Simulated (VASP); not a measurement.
# Ga16CuN16 (a cell with a defect) in VASP: notebook

Ga16CuN16 (a cell with a defect) is run at these levels: PBE; tasks: single point.

All numbers are computed with VASP 6.6.1; they aren't measurements. Logs are shortened: lines on timing, memory, paths and dates and some standing lists are left out, and cuts for length are marked.

## Step 1: The cell of the first run

The cell holds a defect, 33 atoms: a = 6.437 Å, b = 6.437 Å, c = 10.487 Å, α = 90.00°, β = 90.00°, γ = 120.00°.

## Step 2: Single point, PBE

INCAR reads:

```
SYSTEM = Ga16CuN16
ALGO = Normal ; EDIFF = 1E-6
ENCUT = 520 ; GGA = PE
GGA_COMPAT = .False. ; ISIF = 2
ISMEAR = -1 ; LASPH = .True.
LCHARG = .False. ; LREAL = Auto
LWAVE = .False. ; NBANDS = 172
NELECT = 298.0 ; NELM = 120
PREC = Accurate ; SIGMA = 0.01
```

KPOINTS reads:

```
k-points
0
Gamma
  1 1 1
  0 0 0
```

POSCAR reads:

```
Ga16CuN16
1.0
    6.4372426918      0.0000000000      0.0000000000
   -3.2186213459      5.5748157015      0.0000000000
    0.0000000000      0.0000000000     10.4870679887
Ga N Cu
16 16 1
Direct
    0.3510384254      0.1737447469      0.2584207426
    0.1669456372      0.3354040476      0.5005551688
    0.3353696160      0.1661837510      0.7471136519
    0.1711410937      0.3440953386      0.9899189408
    0.3348695910      0.6663476702      0.2528450988
    0.1664826461      0.8346007935      0.5006446470
    0.3351698591      0.6660249898      0.7420100628
    0.1716694451      0.8297396443      0.9897427327
    0.8273827956      0.1735736966      0.2584353160
    0.6667361611      0.3349808980      0.5048303386
    0.8351522699      0.1663487953      0.7470082181
    0.6667843974      0.3346610757      0.9978615617
    0.8277014924      0.6506533987      0.2582365520
    0.6659687072      0.8345559121      0.5006270246
    0.8350101095      0.6660718136      0.7473144366
    0.6571916699      0.8306016219      0.9902167360
    0.3353612272      0.1688243764      0.4419386763
    0.1735053717      0.3409434469      0.1891803631
    0.3361824428      0.1693619679      0.9363891037
    0.1678440815      0.3319535916      0.6877905162
    0.3333677492      0.6681192082      0.4396652231
    0.1718996817      0.8295757413      0.1895992744
    0.3337411953      0.6677958318      0.9312324837
    0.1678001346      0.8334856870      0.6879790230
    0.8329118314      0.1687739929      0.4419137198
    0.6687240524      0.3327207806      0.1870141819
    0.8325625250      0.1691597552      0.9357687902
    0.6684532126      0.3332584228      0.6897716953
    0.8325412545      0.6663376172      0.4417781693
    0.6602403963      0.8278241215      0.1890114367
    0.8320994534      0.6655552711      0.9364522497
    0.6694443797      0.8336374668      0.6877564017
    0.0013493263      0.0011093808      0.1265695809
```

Potentials or basis: VASP PAW PBE potentials, release 64 (Ga_d, N, Cu).

Run with:

```sh
> cat potpaw_PBE.64/Ga_d/POTCAR potpaw_PBE.64/N/POTCAR potpaw_PBE.64/Cu/POTCAR > POTCAR
> mpirun -np 1 vasp_gam > vasp.out
```

OUTCAR:

```text
SYSTEM = Ga16CuN16
   EDIFF = 1E-6
   ENCUT = 520
   GGA = PE
   ISIF = 2
   ISMEAR = -1
   LASPH = .True.
   LREAL = Auto
   NELECT = 298.0
   NELM = 120
   PREC = Accurate

 ion  position               nearest neighbor table
   1  0.351  0.174  0.258-  26 1.92  17 1.93  22 2.05  18 2.05  33 2.39
   2  0.167  0.335  0.501-  25 1.96  21 1.96  20 1.96  17 1.97
   3  0.335  0.166  0.747-  28 1.95  24 1.96  20 1.96  19 1.99
   4  0.171  0.344  0.990-  23 1.91  27 1.97  19 1.98  18 2.09  33 2.39
   5  0.335  0.666  0.253-  18 1.93  30 1.93  22 1.94  21 1.96
   6  0.166  0.835  0.501-  29 1.96  17 1.96  24 1.96  21 1.97
   7  0.335  0.666  0.742-  20 1.95  32 1.95  24 1.95  23 1.98
   8  0.172  0.830  0.990-  23 1.91  31 1.97  19 1.97  22 2.10  33 2.38
   9  0.827  0.174  0.258-  26 1.92  25 1.93  30 2.06  18 2.06  33 2.38
  10  0.667  0.335  0.505-  28 1.94  17 1.96  29 1.96  25 1.97
  11  0.835  0.166  0.747-  28 1.95  20 1.96  32 1.96  27 1.98
  12  0.667  0.335  0.998-  19 1.95  31 1.95  27 1.96  26 1.98
  13  0.828  0.651  0.258-  26 1.92  29 1.93  22 2.05  30 2.05  33 2.39
  14  0.666  0.835  0.501-  21 1.96  25 1.96  32 1.96  29 1.97
  15  0.835  0.666  0.747-  28 1.95  24 1.96  32 1.96  31 1.98
  16  0.657  0.831  0.990-  23 1.91  27 1.97  31 1.98  30 2.09  33 2.39
  17  0.335  0.169  0.442-   1 1.93  10 1.96   6 1.96   2 1.97
  18  0.174  0.341  0.189-   5 1.93  33 2.01   1 2.05   9 2.06   4 2.09
  19  0.336  0.169  0.936-  12 1.95   8 1.97   4 1.98   3 1.99
  20  0.168  0.332  0.688-   7 1.95  11 1.96   3 1.96   2 1.96
  21  0.333  0.668  0.440-   5 1.96  14 1.96   2 1.96   6 1.97
  22  0.172  0.830  0.190-   5 1.94  33 2.02  13 2.05   1 2.05   8 2.10
  23  0.334  0.668  0.931-  16 1.91   4 1.91   8 1.91   7 1.98
  24  0.168  0.833  0.688-   7 1.95   3 1.96  15 1.96   6 1.96
  25  0.833  0.169  0.442-   9 1.93   2 1.96  14 1.96  10 1.97
  26  0.669  0.333  0.187-   1 1.92  13 1.92   9 1.92  12 1.98
  27  0.833  0.169  0.936-  12 1.96   4 1.97  16 1.97  11 1.98
  28  0.668  0.333  0.690-  10 1.94  15 1.95   3 1.95  11 1.95
  29  0.833  0.666  0.442-  13 1.93   6 1.96  10 1.96  14 1.97
  30  0.660  0.828  0.189-   5 1.93  33 2.01  13 2.05   9 2.06  16 2.09
  31  0.832  0.666  0.936-  12 1.95   8 1.97  16 1.98  15 1.98
  32  0.669  0.834  0.688-   7 1.95  11 1.96  15 1.96  14 1.96
  33  0.001  0.001  0.127-  18 2.01  30 2.01  22 2.02   9 2.38   8 2.38   4 2.39   1 2.39  13 2.39
                            16 2.39

  LATTYP: Found a hexagonal cell.
 ALAT       =     6.4372426918
 C/A-ratio  =     1.6291242215

  Lattice vectors:

 A1 = (   6.4372426918,   0.0000000000,   0.0000000000)
 A2 = (  -3.2186213459,   5.5748157015,   0.0000000000)
 A3 = (   0.0000000000,   0.0000000000,  10.4870679887)

Analysis of symmetry for initial positions (statically):
=====================================================================
 Subroutine PRICEL returns:
 Original cell was already a primitive cell.

 Routine SETGRP: Setting up the symmetry group for a
 hexagonal supercell.

 Subroutine GETGRP returns: Found  1 space group operations
 (whereof  1 operations were pure point group operations)
 out of a pool of 24 trial point group operations.

The static configuration has the point symmetry C_1 .

Analysis of symmetry for dynamics (positions and initial velocities):
=====================================================================
 Subroutine PRICEL returns:
 Original cell was already a primitive cell.

 Routine SETGRP: Setting up the symmetry group for a
 hexagonal supercell.

 Subroutine GETGRP returns: Found  1 space group operations
 (whereof  1 operations were pure point group operations)
 out of a pool of 24 trial point group operations.

The dynamic configuration has the point symmetry C_1 .

 Subroutine INISYM returns: Found  1 space group operations
 (whereof  1 operations are pure point group operations),
 and found     1 'primitive' translations

----------------------------------------------------------------------------------------

                                     Primitive cell

  volume of cell :     376.3436

  direct lattice vectors                    reciprocal lattice vectors
     6.437242692  0.000000000  0.000000000     0.155346015  0.089689064  0.000000000
    -3.218621346  5.574815702  0.000000000     0.000000000  0.179378127  0.000000000
     0.000000000  0.000000000 10.487067989     0.000000000  0.000000000  0.095355537

  length of vectors
     6.437242692  6.437242692 10.487067989     0.179378127  0.179378127  0.095355537

  position of ions in fractional coordinates (direct lattice)
     0.351038425  0.173744747  0.258420743
     0.166945637  0.335404048  0.500555169
     0.335369616  0.166183751  0.747113652
     0.171141094  0.344095339  0.989918941
     0.334869591  0.666347670  0.252845099
     0.166482646  0.834600794  0.500644647
[... 25 lines left out ...]
     0.669444380  0.833637467  0.687756402
     0.001349326  0.001109381  0.126569581

  ion indices of the primitive-cell ions
   primitive index   ion index
                 1           1
                 2           2
                 3           3
                 4           4
                 5           5
                 6           6
[... 25 lines left out ...]
                32          32
                33          33

----------------------------------------------------------------------------------------

 KPOINTS: k-points

Automatic generation of k-mesh.
 Grid dimensions read from file:
 generate k-points for:    1    1    1

 Generating k-lattice:

  Cartesian coordinates                     Fractional coordinates (reciprocal lattice)
     0.155346015  0.089689064  0.000000000     1.000000000 -0.000000000  0.000000000
     0.000000000  0.179378127  0.000000000     0.000000000  1.000000000  0.000000000
     0.000000000  0.000000000  0.095355537     0.000000000  0.000000000  1.000000000

  Length of vectors
     0.179378127  0.179378127  0.095355537

  Shift w.r.t. Gamma in fractional coordinates (k-lattice)
     0.000000000  0.000000000  0.000000000

 Subroutine IBZKPT returns following result:
 ===========================================

 Found      1 irreducible k-points:

 Following reciprocal coordinates:
            Coordinates               Weight
  0.000000  0.000000  0.000000      1.000000
   k-points           NKPTS =      1   k-points in BZ     NKDIM =      1   number of bands    NBANDS=    172
   number of dos      NEDOS =    301   number of ions     NIONS =     33
   total plane-waves  NPLWV = 184320
   dimension x,y,z NGX =    48 NGY =   48 NGZ =   80
   dimension x,y,z NGXF=    96 NGYF=   96 NGZF=  160
   ions per type =              16  16   1
   NGX,Y,Z   is equivalent  to a cutoff of  12.40, 12.40, 12.68 a.u.
   NGXF,Y,Z  is equivalent  to a cutoff of  24.79, 24.79, 25.36 a.u.
 SYSTEM =  Ga16CuN16
   PREC   = accura    normal or accurate (medium, high low for compatibility)
   ISTART =      0    job   : 0-new  1-cont  2-samecut
   ICHARG =      2    charge: 1-file 2-atom 10-const
   ISPIN  =      1    spin polarized calculation?
   LNONCOLLINEAR =      F non collinear calculations
   LSORBIT =      F    spin-orbit coupling
   LASPH  =      T    aspherical Exc in radial PAW
   ENCUT  =  520.0 eV  38.22 Ry    6.18 a.u.  11.97 11.97 19.50*2*pi/ulx,y,z
   NELM   =    120;   NELMIN=  2; NELMDL= -5     # of ELM steps
   EDIFF  = 0.1E-05   stopping-criterion for ELM
   LREAL  =      T    real-space projection
   EDIFFG = 0.1E-04   stopping-criterion for IOM
   NSW    =      0    number of steps for IOM
   IBRION =     -1    ionic relax: 0-MD 1-quasi-New 2-CG
   NFREE  =      0    steps in history (QN), initial steepest desc. (CG)
   ISIF   =      2    stress and relaxation
   ISYM   =      2    0-nonsym 1-usesym 2-fastsym
   POTIM  = 0.5000    time-step for ionic-motion
   TEBEG  =    0.0;   TEEND  =   0.0 temperature during run
   PSTRESS=    0.0 pullay stress
   NELECT =     298.0000    total number of electrons
   NUPDOWN=      -1.0000    fix difference up-down
   EMIN   =  10.00;   EMAX   =-10.00  energy-range for DOS
   EFERMI =   0.00;   METHOD = LEGACY
   ISMEAR =    -1;   SIGMA  =   0.01  broadening in eV -4-tet -1-fermi 0-gaus
   EFERMI_NEDOS =   21; number of points for ismear=-14 and -15
   IALGO  =     38    algorithm
   IMIX   =      4    mixing-type and parameters
     AMIX     =   0.40;   BMIX     =  1.00
     AMIX_MAG =   1.60;   BMIX_MAG =  1.00
  volume/ion in A,a.u.               =      11.40        76.96
  Fermi-wavevector in a.u.,A,eV,Ry     =   1.514556  2.862096 31.210143  2.293881
  Thomas-Fermi vector in A             =   2.624198
   LORBIT       =      0    0 simple, 1 ext, 2 COOP (PROOUT), +10 PAW based schemes
   GGA     = PE    functional components
   LHFCALC =     F    Hartree Fock is set to
   AEXX    =    0.0000 exact exchange contribution
   IVDW    =     0    specifies the selected vdW correction
   LEPSILON=     F    determine dielectric tensor
   LRPA    =     F    only Hartree local field effects (RPA)
 non-spin polarized calculation
  energy-cutoff  :      520.00
  volume of cell :      376.34
 maximum number of plane-waves:      5057
 NGX is ok and might be reduce to    48
   NGX = 23   NGY = 23   NGZ = 39

 number of electron     298.0000018 magnetization

 Free energy of the ion-electron system (eV)
  ---------------------------------------------------
  ext. energy  EPLUGINS =         0.00000000
  ---------------------------------------------------
  free energy    TOTEN  =      -187.59801957 eV

  energy without entropy =     -187.59801957  energy(sigma->0) =     -187.59801957

 E-fermi :   6.2029     XC(G=0): -11.6190

 val. band max:        5.9028831201   @ k =   0.0000   0.0000   0.0000
 cond. band min:       7.0730062951   @ k =   0.0000   0.0000   0.0000
 fundamental gap:      1.1701231750
 Fermi energy:         6.2029155816

 k-point     1 :       0.0000    0.0000    0.0000
  band No.  band energies     occupation
      1     -10.3547      2.00000
      2      -9.9390      2.00000
      3      -9.8225      2.00000
      4      -9.6307      2.00000
      5      -9.5625      2.00000
      6      -9.4874      2.00000
[... 153 lines left out ...]
    160      10.3473      0.00000
    161      10.3778      0.00000
 [bands above 161 left out]

------------------------ aborting loop because EDIFF is reached ----------------------------------------

  FORCE on cell =-STRESS in cart. coord.  units (eV):
  Direction    XX          YY          ZZ          XY          YZ          ZX
  --------------------------------------------------------------------------------------
  -------------------------------------------------------------------------------------
  Total       13.2981697     13.3543783    -11.4147027      0.0595538     -0.0082680      0.0568802
  in kB       56.6132349     56.8525274    -48.5949015      0.2535337     -0.0351988      0.2421516
  external PRESSURE =      21.6236203 kB  Pullay stress =       0.0000000 kB

 VOLUME and BASIS-vectors are now :
 -----------------------------------------------------------------------------
  energy-cutoff  :      520.00
  volume of cell :      376.34
      direct lattice vectors                 reciprocal lattice vectors
     6.437242692  0.000000000  0.000000000     0.155346015  0.089689064  0.000000000
    -3.218621346  5.574815702  0.000000000     0.000000000  0.179378127  0.000000000
     0.000000000  0.000000000 10.487067989     0.000000000  0.000000000  0.095355537

 POSITION                                       TOTAL-FORCE (eV/Angst)
 -----------------------------------------------------------------------------------
      1.70050      0.96859      2.71008        -0.031492      0.037202      0.172735
     -0.00487      1.86982      5.24936         0.067050     -0.087705      0.235462
      1.62397      0.92644      7.83503        -0.028178      0.049152      0.316255
     -0.00584      1.91827     10.38135         0.078243     -0.042494      0.187614
      0.01092      3.71477      2.65160        -0.019401      0.009334      0.159169
     -1.61457      4.65275      5.25029         0.018577      0.006321      0.240916
[... 25 lines left out ...]
      1.62621      4.64738      7.21255        -0.044274     -0.018026     -0.260952
      0.00512      0.00618      1.32734         0.010721     -0.025676      0.340763
 -----------------------------------------------------------------------------------
    total drift:                               -0.003080      0.000393     -0.016539

  FREE ENERGIE OF THE ION-ELECTRON SYSTEM (eV)
  ---------------------------------------------------
  free  energy   TOTEN  =      -187.5980195733 eV

  energy  without entropy=     -187.5980195733  energy(sigma->0) =     -187.59801957
```

Wall time 4.6 min (1 thread of Intel Xeon Platinum 8488C (Sapphire Rapids), shared host); peak memory 0.42 GiB.

What came out:

```
Free energy   : -187.5980 eV
Largest force : 0.475 eV/Å
```

Forces in eV/Å, atoms in the order of the input:
```
Ga  -0.031  0.037  0.173
Ga   0.067 -0.088  0.235
Ga  -0.028  0.049  0.316
Ga   0.078 -0.042  0.188
Ga  -0.019  0.009  0.159
Ga   0.019  0.006  0.241
Ga  -0.042  0.042  0.330
Ga  -0.005  0.000  0.174
Ga  -0.059  0.049  0.171
Ga   0.047 -0.028  0.198
Ga  -0.070  0.034  0.284
Ga   0.039 -0.009  0.212
Ga  -0.042 -0.001  0.176
Ga   0.111 -0.004  0.230
Ga  -0.047  0.010  0.303
Ga   0.107 -0.050  0.170
N   -0.002 -0.002 -0.191
N   -0.066 -0.003 -0.134
N   -0.038 -0.068 -0.337
N   -0.004  0.037 -0.270
N    0.003 -0.009 -0.358
N   -0.020  0.006 -0.163
N   -0.023  0.006 -0.475
N    0.017 -0.015 -0.275
N   -0.013 -0.005 -0.194
N    0.017 -0.008 -0.120
N    0.024 -0.023 -0.275
N   -0.005 -0.007 -0.198
N    0.001 -0.008 -0.192
N   -0.012  0.070 -0.138
N    0.030  0.057 -0.318
N   -0.044 -0.018 -0.261
Cu   0.011 -0.026  0.341
```

Caveat: the k points lie up to 1.13 Å⁻¹ apart, too coarse for converged energies, forces and pressures; the cell carries a net charge on a neutralising background, which shifts energy and pressure; the cell is charged against a uniform background, so pressure and absolute levels hang on convention.

(Part 1 of 2 ends here.)
